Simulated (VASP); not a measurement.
# GaP (Imm2) in VASP: G0W0 quasiparticle levels with PBEsol

Aim: the G0W0 quasiparticle levels of GaP with PBEsol.

Program: VASP 6.6.1. These are calculated values, not measurements. Logs are shortened: lines on timing, memory, paths and dates and some standing lists are left out, and cuts for length are marked.

**1. The cell of the first run**

It takes space group Imm2 (No. 44, orthorhombic). The conventional cell has a = 3.807 Å, b = 3.868 Å, c = 5.384 Å, α = 90.00°, β = 90.00°, γ = 90.00°. Within 3.1 Å of Ga (site symmetry mm2) lie 4 P at 2.34 to 2.35 Å. P (site symmetry mm2) has 4 Ga at 2.34 to 2.35 Å within 3.1 Å.

**2. G0W0 quasiparticle levels, PBEsol**

Input file POSCAR:

```
GaP
1.0
    0.0213802541      2.7136230264      2.6922427723
    2.7136230264      0.0213802541      2.6922427723
    2.7350032805      2.7350032805      0.0000000000
Ga P
1 1
Direct
    0.0011923096      0.0011923096     -0.0011923096
    0.2488076904      0.2488076904      0.2511923096
```

Input file INCAR.step1:

```
SYSTEM = GaP
PREC = Accurate ; ENCUT = 500
EDIFF = 1E-8 ; ISMEAR = 0
SIGMA = 0.01 ; LREAL = .FALSE.
LASPH = .TRUE. ; NELM = 80
ALGO = Normal ; LWAVE = .TRUE.
LCHARG = .FALSE. ; GGA = PS
```

Input file INCAR.step2:

```
SYSTEM = GaP
PREC = Accurate ; ENCUT = 500
EDIFF = 1E-8 ; ISMEAR = 0
SIGMA = 0.01 ; LREAL = .FALSE.
LASPH = .TRUE. ; NELM = 1
ALGO = Exact ; LWAVE = .TRUE.
LCHARG = .FALSE. ; GGA = PS
NBANDS = 226 ; LOPTICS = .TRUE.
ISTART = 1
```

Input file INCAR.step3:

```
SYSTEM = GaP
PREC = Accurate ; ENCUT = 500
EDIFF = 1E-8 ; ISMEAR = 0
SIGMA = 0.01 ; LREAL = .FALSE.
LASPH = .TRUE. ; ALGO = EVGW0
LWAVE = .FALSE. ; LCHARG = .FALSE.
GGA = PS ; NELMGW = 1
NBANDS = 226 ; ENCUTGW = 180.0
NOMEGA = 96 ; PRECFOCK = Fast
ISTART = 1 ; NBANDSGW = 17
OMEGAMAX = 20
```

Input file KPOINTS:

```
regular mesh
0
G
  4 4 4
  0 0 0
```

Potentials or basis: VASP PAW PBE potentials, release 64 (Ga_d_GW, P_GW).

Launch:

```
cat potpaw_PBE.64/Ga_d_GW/POTCAR potpaw_PBE.64/P_GW/POTCAR > POTCAR
cp INCAR.step1 INCAR
mpirun -np 1 vasp_std > vasp.out
cp INCAR.step2 INCAR
mpirun -np 1 vasp_std > vasp.out
cp INCAR.step3 INCAR
mpirun -np 1 vasp_std > vasp.out
```

OUTCAR:

```text
SYSTEM = GaP
   PREC = Accurate
   ENCUT = 500
   EDIFF = 1E-8
   ISMEAR = 0
   LREAL = .FALSE.
   LASPH = .TRUE.
   GGA = PS
   NELMGW = 1
   ENCUTGW = 180.0
   PRECFOCK = Fast
   ISTART = 1

 ion  position               nearest neighbor table
   1  0.001  0.001  0.999-   2 2.34   2 2.34   2 2.35   2 2.35
   2  0.249  0.249  0.251-   1 2.34   1 2.34   1 2.35   1 2.35

  LATTYP: Found a body centered orthorhombic cell.
 ALAT       =     3.8074062418
 B/A-ratio  =     1.0158828575
 C/A-ratio  =     1.4142135624

  Lattice vectors:

 A1 = (   2.7136230264,   0.0213802541,  -2.6922427723)
 A2 = (  -2.7136230264,  -0.0213802541,  -2.6922427723)
 A3 = (   0.0213802541,   2.7136230264,   2.6922427723)

Analysis of symmetry for initial positions (statically):
=====================================================================
 Subroutine PRICEL returns:
 Original cell was already a primitive cell.

 Routine SETGRP: Setting up the symmetry group for a
 body centered orthorhombic supercell.

 Subroutine GETGRP returns: Found  4 space group operations
 (whereof  4 operations were pure point group operations)
 out of a pool of  8 trial point group operations.

The static configuration has the point symmetry C_2v.

Analysis of symmetry for dynamics (positions and initial velocities):
=====================================================================
 Subroutine PRICEL returns:
 Original cell was already a primitive cell.

 Routine SETGRP: Setting up the symmetry group for a
 body centered orthorhombic supercell.

 Subroutine GETGRP returns: Found  4 space group operations
 (whereof  4 operations were pure point group operations)
 out of a pool of  8 trial point group operations.

The dynamic configuration has the point symmetry C_2v.

 Subroutine INISYM returns: Found  4 space group operations
 (whereof  4 operations are pure point group operations),
 and found     1 'primitive' translations

----------------------------------------------------------------------------------------

                                     Primitive cell

  volume of cell :      39.6475

  direct lattice vectors                    reciprocal lattice vectors
     0.021380254  2.713623026  2.692242772    -0.185718764  0.185718764  0.185718764
     2.713623026  0.021380254  2.692242772     0.185718764 -0.185718764  0.185718764
     2.735003280  2.735003280  0.000000000     0.182815137  0.182815137 -0.185718764

  length of vectors
     3.822614052  3.822614052  3.867878732     0.321674335  0.321674335  0.318330344

  position of ions in fractional coordinates (direct lattice)
     0.001192310  0.001192310  0.998807690
     0.248807690  0.248807690  0.251192310

  ion indices of the primitive-cell ions
   primitive index   ion index
                 1           1
                 2           2

----------------------------------------------------------------------------------------

 KPOINTS: regular mesh

Automatic generation of k-mesh.
 Grid dimensions read from file:
 generate k-points for:    4    4    4

 Generating k-lattice:

  Cartesian coordinates                     Fractional coordinates (reciprocal lattice)
    -0.046429691  0.046429691  0.046429691     0.250000000  0.000000000  0.000000000
     0.046429691 -0.046429691  0.046429691     0.000000000  0.250000000  0.000000000
     0.045703784  0.045703784 -0.046429691     0.000000000  0.000000000  0.250000000

  Length of vectors
     0.080418584  0.080418584  0.079582586

  Shift w.r.t. Gamma in fractional coordinates (k-lattice)
     0.000000000  0.000000000  0.000000000

 Subroutine IBZKPT returns following result:
 ===========================================

 Found     18 irreducible k-points:

 Following reciprocal coordinates:
            Coordinates               Weight
  0.000000  0.000000  0.000000      1.000000
  0.250000  0.000000  0.000000      4.000000
  0.500000  0.000000  0.000000      2.000000
  0.250000  0.250000  0.000000      2.000000
  0.500000  0.250000  0.000000      4.000000
 -0.250000  0.250000  0.000000      2.000000
[... 10 lines left out ...]
  0.250000  0.250000  0.500000      2.000000
 -0.250000  0.250000  0.500000      2.000000
   k-points           NKPTS =     18   k-points in BZ     NKDIM =     64   number of bands    NBANDS=    226
   number of dos      NEDOS =    301   number of ions     NIONS =      2
   total plane-waves  NPLWV =  21952
   dimension x,y,z NGX =    28 NGY =   28 NGZ =   28
   dimension x,y,z NGXF=    56 NGYF=   56 NGZF=   56
   ions per type =               1   1
   NGX,Y,Z   is equivalent  to a cutoff of  12.18, 12.18, 12.03 a.u.
   NGXF,Y,Z  is equivalent  to a cutoff of  24.35, 24.35, 24.07 a.u.
 SYSTEM =  GaP
   PREC   = accura    normal or accurate (medium, high low for compatibility)
   ISTART =      1    job   : 0-new  1-cont  2-samecut
   ICHARG =      0    charge: 1-file 2-atom 10-const
   ISPIN  =      1    spin polarized calculation?
   LNONCOLLINEAR =      F non collinear calculations
   LSORBIT =      F    spin-orbit coupling
   LASPH  =      T    aspherical Exc in radial PAW
   ENCUT  =  500.0 eV  36.75 Ry    6.06 a.u.   6.97  6.97  7.05*2*pi/ulx,y,z
   NELM   =     60;   NELMIN=  2; NELMDL=  0     # of ELM steps
   EDIFF  = 0.1E-07   stopping-criterion for ELM
   LREAL  =      F    real-space projection
   EDIFFG = 0.1E-06   stopping-criterion for IOM
   NSW    =      0    number of steps for IOM
   IBRION =     -1    ionic relax: 0-MD 1-quasi-New 2-CG
   NFREE  =      0    steps in history (QN), initial steepest desc. (CG)
   ISIF   =      0    stress and relaxation
   ISYM   =      3    0-nonsym 1-usesym 2-fastsym
   POTIM  = 0.5000    time-step for ionic-motion
   TEBEG  =    0.0;   TEEND  =   0.0 temperature during run
   PSTRESS=    0.0 pullay stress
   NELECT =      18.0000    total number of electrons
   NUPDOWN=      -1.0000    fix difference up-down
   EMIN   =  10.00;   EMAX   =-10.00  energy-range for DOS
   EFERMI =   0.00;   METHOD = LEGACY
   ISMEAR =     0;   SIGMA  =   0.01  broadening in eV -4-tet -1-fermi 0-gaus
   EFERMI_NEDOS =   21; number of points for ismear=-14 and -15
   IALGO  =     38    algorithm
   IMIX   =      4    mixing-type and parameters
     AMIX     =   0.40;   BMIX     =  1.00
     AMIX_MAG =   1.60;   BMIX_MAG =  1.00
  volume/ion in A,a.u.               =      19.82       133.78
  Fermi-wavevector in a.u.,A,eV,Ry     =   1.258231  2.377711 21.539985  1.583144
  Thomas-Fermi vector in A             =   2.391850
   LORBIT       =      0    0 simple, 1 ext, 2 COOP (PROOUT), +10 PAW based schemes
   GGA     = PS    functional components
   LHFCALC =     T    Hartree Fock is set to
   PRECFOCK=fast      Normal, Fast or Accurate (Low or Medium for compatibility)
   ENCUT4O =  -1.0   cutoff for four orbital integrals eV
   NKREDX  =     1    reduce k-point grid by
   NKREDY  =     1    reduce k-point grid by
   NKREDZ  =     1    reduce k-point grid by
   AEXX    =    1.0000 exact exchange contribution
   HFSCREEN=    0.0000 screening length (either q_TF or 0.3 A-1)
   HFSCREENC=   0.0000 screening length for correlation (either q_TF or 0.3 A-1)
   ENCUTFOCK=  -1.0 apply spherical cutoff to Coloumb kernel
   IVDW    =     0    specifies the selected vdW correction
   LEPSILON=     F    determine dielectric tensor
   LRPA    =     F    only Hartree local field effects (RPA)
   LRPAFORCE           =     F    calculate RPA forces
   ENCUTGW             = 180.0    cutoff for response function in eV
   ENCUTGWSOFT         = 144.0    soft cutoff for Coulomb kernel in GW response function in eV
   ENCUTLF             =  -1.0    cutoff for local field effects
   NELMGW              =     1    number of iterations in solving QP/BSE equation
   NELMHF              =     1    number of iterations in the inner HF iteration
   NKREDLFX            =     1    NKREDLFY  =   1   NKREDLFZ  =   1
 non-spin polarized calculation
 Gauss-broadening in eV      SIGMA  =   0.01
  energy-cutoff  :      500.00
  volume of cell :       39.65
 maximum number of plane-waves:      1016
  NGX = 16; NGY = 16; NGZ = 16
   NGX = 13   NGY = 13   NGZ = 15
 maximum number of plane-waves:       226

 QP shifts <psi_nk| G(iteration)W_0 |psi_nk>: iteration 1
 for sc-GW calculations column KS-energies equals QP-energies in previous step
 and V_xc(KS)=  KS-energies - (<T + V_ion + V_H > + <T+V_H+V_ion>^1  + <V_x>^1)

 k-point   1 :       0.0000    0.0000    0.0000
  band No.  KS-energies  QP-energies   sigma(KS)   V_xc(KS)     V^pw_x(r,r')   Z            occupation Imag(sigma)

      1     -10.0990     -12.3296     -24.8903     -21.6390     -34.9574       0.6860       2.0000       0.1689
      2     -10.0990     -12.3296     -24.8903     -21.6390     -34.9574       0.6860       2.0000       0.1689
      3     -10.0990     -12.3296     -24.8903     -21.6390     -34.9574       0.6860       2.0000       0.1689
      4      -9.9936     -12.2635     -25.0606     -21.7685     -35.1031       0.6895       2.0000       0.1366
      5      -9.9936     -12.2635     -25.0606     -21.7685     -35.1031       0.6895       2.0000       0.1366
      6      -8.1633      -8.6945     -12.2514     -11.4367     -18.7070       0.6520       2.0000       0.9808
[... 9 lines left out ...]
     16      14.2941      14.5323     -10.6879     -11.0086      -5.0532       0.7429       0.0000      -0.2416
     17      16.7518      16.7096      -8.5891      -8.5329      -2.4798       0.7506       0.0000      -0.4966

 k-point   2 :       0.2500    0.0000    0.0000
  band No.  KS-energies  QP-energies   sigma(KS)   V_xc(KS)     V^pw_x(r,r')   Z            occupation Imag(sigma)

      1     -10.1483     -12.3236     -24.5743     -21.3893     -34.5855       0.6830       2.0000       0.1914
      2     -10.0830     -12.3155     -24.9224     -21.6675     -34.9929       0.6859       2.0000       0.1667
      3     -10.0830     -12.3155     -24.9224     -21.6675     -34.9929       0.6859       2.0000       0.1667
      4      -9.9924     -12.2605     -25.0610     -21.7706     -35.1077       0.6893       2.0000       0.1365
      5      -9.9924     -12.2605     -25.0610     -21.7706     -35.1077       0.6893       2.0000       0.1365
      6      -7.3489      -7.9269     -12.6688     -11.8225     -18.9284       0.6831       2.0000       0.9169
[... 9 lines left out ...]
     16      14.2431      14.2647      -8.2632      -8.2918      -2.5316       0.7570       0.0000      -0.3086
     17      17.6646      17.7863      -9.4045      -9.5681      -3.0543       0.7436       0.0000      -0.5379

 k-point   3 :       0.5000    0.0000    0.0000
  band No.  KS-energies  QP-energies   sigma(KS)   V_xc(KS)     V^pw_x(r,r')   Z            occupation Imag(sigma)
[... 295 lines left out ...]
      1     -10.1783     -12.3272     -24.4407     -21.2928     -34.4367       0.6826       2.0000       0.2035
      2     -10.0678     -12.3093     -24.9487     -21.6872     -35.0175       0.6873       2.0000       0.1630
      3     -10.0648     -12.3086     -24.9704     -21.7097     -35.0523       0.6881       2.0000       0.1676
      4      -9.9942     -12.2569     -25.0484     -21.7633     -35.0958       0.6888       2.0000       0.1371
      5      -9.9942     -12.2569     -25.0484     -21.7633     -35.0958       0.6888       2.0000       0.1371
      6      -6.2488      -6.8396     -13.1068     -12.2435     -19.0276       0.6844       2.0000       0.7799
[... 9 lines left out ...]
     16      17.6057      17.7992     -10.9492     -11.2067      -4.1752       0.7514       0.0000      -0.6248
     17      18.1382      18.2496      -9.2015      -9.3501      -2.8492       0.7496       0.0000      -0.5409

 k-point  18 :      -0.2500    0.2500    0.5000
  band No.  KS-energies  QP-energies   sigma(KS)   V_xc(KS)     V^pw_x(r,r')   Z            occupation Imag(sigma)

      1     -10.2033     -12.3320     -24.3927     -21.2578     -34.3890       0.6791       2.0000       0.2069
      2     -10.0582     -12.3081     -24.9851     -21.7194     -35.0623       0.6890       2.0000       0.1616
      3     -10.0359     -12.2817     -24.9978     -21.7348     -35.0772       0.6883       2.0000       0.1605
      4     -10.0094     -12.2710     -25.0213     -21.7396     -35.0676       0.6892       2.0000       0.1403
      5      -9.9856     -12.2524     -25.0666     -21.7795     -35.1196       0.6896       2.0000       0.1354
      6      -4.9583      -5.5613     -13.7638     -12.8962     -19.3742       0.6950       2.0000       0.6334
[... 9 lines left out ...]
     16      18.2092      18.4659     -11.0081     -11.3539      -4.0742       0.7422       0.0000      -0.6387
     17      18.3507      18.4498     -10.3252     -10.4566      -3.7479       0.7544       0.0000      -0.6362
```

It took 19 min on 1 thread of AMD EPYC 7R43 (Zen 3), shared host; peak memory 0.57 GiB.

Results:

* Quasiparticle gap: 1.97 eV
* Least direct quasiparticle gap: 2.79 eV
* Band gap of the starting levels on the mesh: 1.29 eV
* Least direct gap of the starting levels on the mesh: 1.85 eV

Caveat: the k points lie up to 0.51 Å⁻¹ apart; bands, screening cutoff and mesh are small and nothing is extrapolated, so the quasiparticle values aren't converged.
